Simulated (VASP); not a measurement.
# Ti2SnTe2 (P6mm) in VASP: single point with PBE

Aim: the single point of Ti2SnTe2 with PBE.

All numbers are computed with VASP 6.6.1; they aren't measurements. Logs are shortened: lines on timing, memory, paths and dates and some standing lists are left out, and cuts for length are marked.

## (1) The cell of the first run

The typed cell holds 5 atoms: a = 5.246 Å, b = 5.246 Å, c = 5.440 Å, α = 90.00°, β = 90.00°, γ = 120.00°.

The cell was generated, and may not be a known phase.

## (2) Single point, PBE

The input, INCAR:

```
PREC     = Accurate       # precision mode
ENCUT    = 500            # plane-wave cutoff, eV
EDIFF    = 1E-6           # SCF threshold, eV
ISMEAR   = 0              # smearing method
SIGMA    = 0.2            # smearing width, eV
LREAL    = F              # projectors in reciprocal space
LASPH    = T              # aspherical terms in the spheres
NELM     = 120            # most SCF steps
ALGO     = Normal         # electronic algorithm
ISIF     = 2              # what is computed and relaxed
LWAVE    = F              # write WAVECAR
LCHARG   = F              # write CHGCAR
GGA      = PE             # functional
NBANDS   = 33             # bands
GGA_COMPAT= F
```

The input, KPOINTS:

```
Automatic mesh
0
Gamma
  4 4 2
```

The input, POSCAR:

```
Ti2SnTe2
1.0
    5.2458059446      0.0000000032      0.0000000000
   -2.6229029750      4.5430012098      0.0000000000
    0.0000000000      0.0000000000      5.4402703989
Ti Sn Te
2 1 2
Direct
    0.3333333333      0.6666666667      0.0706306578
    0.6666666667      0.3333333333      0.0706306578
    0.0000000000      0.0000000000      1.0705015160
    0.3333333333      0.6666666667      0.5706224642
    0.6666666667      0.3333333333      0.5706224642
```

Potentials or basis: VASP PAW PBE potentials, release 64 (Ti_sv, Sn_d, Te).

Command:

```
> cat potpaw_PBE.64/Ti_sv/POTCAR potpaw_PBE.64/Sn_d/POTCAR potpaw_PBE.64/Te/POTCAR > POTCAR
> mpirun -np 1 vasp_std > vasp.out
```

OUTCAR:

```text
PREC = Accurate
   ENCUT = 500
   EDIFF = 1E-6
   ISMEAR = 0
   LREAL = F
   LASPH = T
   NELM = 120
   ISIF = 2
   GGA = PE

 ion  position               nearest neighbor table
   1  0.333  0.667  0.071-   4 2.72   4 2.72   3 3.03   3 3.03   3 3.03
   2  0.667  0.333  0.071-   5 2.72   5 2.72   3 3.03   3 3.03   3 3.03
   3  0.000  0.000  0.071-   1 3.03   2 3.03   2 3.03   1 3.03   2 3.03   1 3.03
   4  0.333  0.667  0.571-   1 2.72   1 2.72   5 3.03   5 3.03   5 3.03
   5  0.667  0.333  0.571-   2 2.72   2 2.72   4 3.03   4 3.03   4 3.03

  LATTYP: Found a hexagonal cell.
 ALAT       =     5.2458059446
 C/A-ratio  =     1.0370704628

  Lattice vectors:

 A1 = (   5.2458059446,   0.0000000032,   0.0000000000)
 A2 = (  -2.6229029750,   4.5430012098,   0.0000000000)
 A3 = (   0.0000000000,   0.0000000000,   5.4402703989)

Analysis of symmetry for initial positions (statically):
=====================================================================
 Subroutine PRICEL returns:
 Original cell was already a primitive cell.

 Routine SETGRP: Setting up the symmetry group for a
 hexagonal supercell.

 Subroutine GETGRP returns: Found 12 space group operations
 (whereof 12 operations were pure point group operations)
 out of a pool of 24 trial point group operations.

The static configuration has the point symmetry C_6v.

Analysis of symmetry for dynamics (positions and initial velocities):
=====================================================================
 Subroutine PRICEL returns:
 Original cell was already a primitive cell.

 Routine SETGRP: Setting up the symmetry group for a
 hexagonal supercell.

 Subroutine GETGRP returns: Found 12 space group operations
 (whereof 12 operations were pure point group operations)
 out of a pool of 24 trial point group operations.

The dynamic configuration has the point symmetry C_6v.

 Subroutine INISYM returns: Found 12 space group operations
 (whereof 12 operations are pure point group operations),
 and found     1 'primitive' translations

----------------------------------------------------------------------------------------

                                     Primitive cell

  volume of cell :     129.6509
[... 74 lines left out ...]
   LSORBIT =      F    spin-orbit coupling
   LASPH  =      T    aspherical Exc in radial PAW
   ENCUT  =  500.0 eV  36.75 Ry    6.06 a.u.   9.56  9.56  9.92*2*pi/ulx,y,z
   NELM   =    120;   NELMIN=  2; NELMDL= -5     # of ELM steps
   EDIFF  = 0.1E-05   stopping-criterion for ELM
   LREAL  =      F    real-space projection
   EDIFFG = 0.1E-04   stopping-criterion for IOM
   NSW    =      0    number of steps for IOM
   IBRION =     -1    ionic relax: 0-MD 1-quasi-New 2-CG
   NFREE  =      0    steps in history (QN), initial steepest desc. (CG)
   ISIF   =      2    stress and relaxation
   ISYM   =      2    0-nonsym 1-usesym 2-fastsym
   POTIM  = 0.5000    time-step for ionic-motion
   TEBEG  =    0.0;   TEEND  =   0.0 temperature during run
   PSTRESS=    0.0 pullay stress
   NELECT =      50.0000    total number of electrons
   NUPDOWN=      -1.0000    fix difference up-down
   EMIN   =  10.00;   EMAX   =-10.00  energy-range for DOS
   EFERMI =   0.00;   METHOD = LEGACY
   ISMEAR =     0;   SIGMA  =   0.20  broadening in eV -4-tet -1-fermi 0-gaus
   EFERMI_NEDOS =   21; number of points for ismear=-14 and -15
   IALGO  =     38    algorithm
   IMIX   =      4    mixing-type and parameters
     AMIX     =   0.40;   BMIX     =  1.00
     AMIX_MAG =   1.60;   BMIX_MAG =  1.00
  volume/ion in A,a.u.               =      25.93       174.99
  Fermi-wavevector in a.u.,A,eV,Ry     =   1.191625  2.251845 19.319870  1.419970
  Thomas-Fermi vector in A             =   2.327682
   LORBIT       =      0    0 simple, 1 ext, 2 COOP (PROOUT), +10 PAW based schemes
   GGA     = PE    functional components
   LHFCALC =     F    Hartree Fock is set to
   AEXX    =    0.0000 exact exchange contribution
   IVDW    =     0    specifies the selected vdW correction
   LEPSILON=     F    determine dielectric tensor
   LRPA    =     F    only Hartree local field effects (RPA)
 non-spin polarized calculation
 Gauss-broadening in eV      SIGMA  =   0.20
  energy-cutoff  :      500.00
  volume of cell :      129.65
 maximum number of plane-waves:      3320
 NGX is ok and might be reduce to    40

 number of electron      49.9999996 magnetization

 Free energy of the ion-electron system (eV)
  ---------------------------------------------------
  ext. energy  EPLUGINS =         0.00000000
  ---------------------------------------------------
  free energy    TOTEN  =       -25.21509581 eV

  energy without entropy =      -25.11121210  energy(sigma->0) =      -25.16315396

 E-fermi :   7.2181     XC(G=0): -10.0122

 val. band max:        7.1680090372   @ k =   0.0000   0.0000   0.5000
 cond. band min:       7.2381747589   @ k =   0.2500  -0.0000   0.5000
 fundamental gap:      0.0701657217
 Fermi energy:         7.2180620851

 k-point     1 :       0.0000    0.0000    0.0000
  band No.  band energies     occupation
      1     -49.9472      2.00000
      2     -49.9107      2.00000
      3     -26.3685      2.00000
      4     -26.3310      2.00000
      5     -26.2019      2.00000
      6     -26.2019      2.00000
[... 277 lines left out ...]
     32       9.3827      0.00000
     33      10.3732      0.00000

------------------------ aborting loop because EDIFF is reached ----------------------------------------

  FORCE on cell =-STRESS in cart. coord.  units (eV):
  Direction    XX          YY          ZZ          XY          YZ          ZX
  --------------------------------------------------------------------------------------
  -------------------------------------------------------------------------------------
  Total        0.0552875      0.0552875     -0.0028675      0.0000000      0.0000000      0.0000000
  in kB        0.6832227      0.6832227     -0.0354353      0.0000000      0.0000000      0.0000000
  external PRESSURE =       0.4436700 kB  Pullay stress =       0.0000000 kB

 VOLUME and BASIS-vectors are now :
 -----------------------------------------------------------------------------
  energy-cutoff  :      500.00
  volume of cell :      129.65
      direct lattice vectors                 reciprocal lattice vectors
     5.245805945  0.000000003  0.000000000     0.190628477  0.110059403  0.000000000
    -2.622902975  4.543001210  0.000000000    -0.000000000  0.220118805  0.000000000
     0.000000000  0.000000000  5.440270399     0.000000000  0.000000000  0.183814393

 POSITION                                       TOTAL-FORCE (eV/Angst)
 -----------------------------------------------------------------------------------
     -0.00000      3.02867      0.38425         0.000000      0.000000     -0.000136
      2.62290      1.51433      0.38425        -0.000000     -0.000000     -0.000136
      0.00000      0.00000      0.38355         0.000000      0.000000      0.000937
     -0.00000      3.02867      3.10434         0.000000      0.000000     -0.000332
      2.62290      1.51433      3.10434         0.000000      0.000000     -0.000332
 -----------------------------------------------------------------------------------
    total drift:                                0.000000      0.000000      0.000485

  FREE ENERGIE OF THE ION-ELECTRON SYSTEM (eV)
  ---------------------------------------------------
  free  energy   TOTEN  =       -25.2150958121 eV

  energy  without entropy=      -25.1112120985  energy(sigma->0) =      -25.16315396
```

OSZICAR:

```text
N       E                     dE             d eps       ncg     rms          rms(c)
DAV:   1     0.537033755626E+03    0.53703E+03   -0.22666E+04   528   0.171E+03
DAV:   2     0.486478836153E+02   -0.48839E+03   -0.47687E+03   536   0.491E+02
DAV:   3    -0.203800144209E+02   -0.69028E+02   -0.66788E+02   822   0.162E+02
DAV:   4    -0.273078658801E+02   -0.69279E+01   -0.67645E+01   823   0.425E+01
DAV:   5    -0.277510983143E+02   -0.44323E+00   -0.44255E+00   736   0.783E+00    0.148E+01
DAV:   6    -0.270782133544E+02    0.67288E+00   -0.25063E+01   770   0.280E+01    0.930E+00
DAV:   7    -0.253775510684E+02    0.17007E+01   -0.10670E+01   706   0.175E+01    0.513E+00
DAV:   8    -0.252170699760E+02    0.16048E+00   -0.10610E+00   671   0.669E+00    0.241E+00
DAV:   9    -0.252150570048E+02    0.20130E-02   -0.77334E-02   759   0.147E+00    0.135E+00
DAV:  10    -0.252150249436E+02    0.32061E-04   -0.15819E-02   750   0.996E-01    0.149E-01
DAV:  11    -0.252150561647E+02   -0.31221E-04   -0.10836E-03   696   0.201E-01    0.792E-02
DAV:  12    -0.252150818815E+02   -0.25717E-04   -0.19285E-04   728   0.797E-02    0.239E-02
DAV:  13    -0.252150960640E+02   -0.14182E-04   -0.41795E-05   647   0.497E-02    0.136E-02
DAV:  14    -0.252150958121E+02    0.25193E-06   -0.48605E-06   592   0.122E-02
   1 F= -.25215096E+02 E0= -.25163154E+02  d E =-.103884E+00
```

Run time: 48 s. Hardware: 1 thread of Intel Xeon 8481C, shared host; peak memory 0.25 GiB.

Results:

| Quantity | Value |
| --- | --- |
| Free energy | -25.2151 eV |
| Pressure | 0.0 GPa |
| Band gap on the k mesh | zero (bands 25 and 26 overlap by 0.29 eV) |

Levels at points of the mesh, in eV from the Fermi level:
```tsv
k point	band 21	band 22	band 23	band 24	band 25	band 26	band 27	band 28	band 29	band 30
(0.00, 0.00, 0.00)	-2.38	-1.13	-0.30	-0.30	0.31	0.31	0.51	0.51	0.74	0.96
(0.50, 0.00, 0.00)	-2.87	-1.01	-0.62	-0.58	-0.46	0.18	0.65	1.06	1.08	1.32
(0.00, 0.00, 0.50)	-1.85	-1.85	-1.17	-1.17	-0.05	0.13	0.13	0.83	0.83	1.04
(0.50, 0.00, 0.50)	-2.00	-1.42	-0.54	-0.43	-0.08	0.40	0.65	0.67	1.52	1.53
```

Caveat: the k points lie up to 0.58 Å⁻¹ apart; spin-orbit coupling is left out, which moves the levels of the heavy elements.

The gap in the log of VASP goes by the Fermi energy; the results here count the filled bands.